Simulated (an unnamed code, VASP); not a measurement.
One calculation of BaTe, two programs

```
Ba Te
1.0
     4.60346    0.00000    0.00000
     0.00000    4.60346    0.00000
     0.00000    0.00000    4.60346
Ba Te
1 1
Direct
  0.00000 0.00000 0.00000
  0.50000 0.50000 0.50000
```

Change from the starting cell: strain +0.080 along x and y, +0.080 along z, atoms carried along.

Alike in both runs: task single point; functional PBEsol; k mesh 6 × 6 × 6; occupations gaussian, width 0.05 eV; no spin polarisation.

|  | VASP | unnamed code |
| --- | --- | --- |
| version | VASP 6.6.1 | unnamed code |
| potentials or method | VASP PAW PBE potentials, release 64 (Ba_sv, Te) | scalar-relativistic, plane waves, PAW |
| plane-wave cutoff (eV) | 520 | 420 |
| valence electrons in the cell | 16 | 26 |

The unnamed code gave:

| Item | Value |
| --- | --- |
| gap on the k mesh at the Fermi level (eV) | 1.09 |
| least direct gap on the mesh (eV) | 1.09 |
| pressure (GPa) | -5.7 |

**Question.** Estimate VASP's values.

**Answer.** gap on the k mesh at the Fermi level (eV): 1.03; least direct gap on the mesh (eV): 1.03; pressure (GPa): -5.5.

VASP's potentials were made for PBE, not for PBEsol. VASP's potentials hold 16 valence electrons a cell and the unnamed code's 26, so a difference there can come from the potentials and not from the codes.

Neither program's run includes spin-orbit coupling.
